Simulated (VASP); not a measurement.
# AlNi: electric field gradients with PBEsol

The system is AlNi.

```
CELL_PARAMETERS angstrom
2.88100 0.02881 0.02881
0.02881 2.88100 0.02881
0.02881 0.02881 2.88100
ATOMIC_POSITIONS crystal
Al 0.00000 0.00000 0.00000
Ni 0.50000 0.50000 0.50000
```

This cell differs from its parent crystal: equal xy, yz and zx shear strains of +2 %.

```json
{
 "Program": "VASP 6.6.1",
 "Task": "electric field gradients",
 "Functional": "PBEsol",
 "Potentials or basis": "VASP PAW PBE potentials, release 64 (Al, Ni)",
 "Cutoff": "520 eV",
 "k mesh": "13 × 13 × 13",
 "Occupations": "fermi-dirac, width 0.05 eV",
 "Spin": "collinear spin, ferromagnetic start",
 "Starting moments": "[0.0, 1.5] μB",
 "Dipole correction": "no",
 "Further INCAR settings": "ALGO = Normal; EDIFF = 1e-08; NBANDS = 18"
}
```

```
Pressure                                              : -3.0 GPa
Net moment                                            : 0.00 μB per cell
Largest electric field gradient by atom               : Al +5.2; Ni +6.0 V/Å²
Valence electrons inside the program's atomic spheres : Al 0.80; Ni 9.48
```

Stress tensor (GPa, compression positive):
```
-2.98 -2.36 -2.36
-2.36 -2.98 -2.36
-2.36 -2.36 -2.98
```

Levels at points of the mesh, in eV from the Fermi level:
Spin up:
```
           k point  band 4  band 5  band 6  band 7  band 8  band 9
(0.00, 0.00, 0.00)   -1.56   -1.56   -1.49    5.45    5.45    5.65
```
Spin down:
```tsv
k point	band 3	band 4	band 5	band 6	band 7	band 8	band 9	band 10
(0.00, 0.00, 0.00)	-3.23	-1.56	-1.56	-1.49	5.45	5.45	5.65	8.17
```

Electric field gradients, principal values (V/Å²):
| atom | least | middle | greatest (by size) |
| --- | --- | --- | --- |
| 1 Al | -2.602 | -2.602 | 5.204 |
| 2 Ni | -3.013 | -3.013 | 6.026 |

Run time: 87 s on 1 thread of AMD EPYC 9R45 (Zen 5), with other jobs on the host, peak memory 0.23 GiB.

Caveat: the cell differs from its parent crystal (equal xy, yz and zx shear strains of +2 %); the moments typed at the start vanished in this run; without QUAD_EFG the Cq values of the log hold for a quadrupole moment of 1 mb, not for the nuclei; the PAW data sets were made with another functional, which shifts forces and pressure a little.
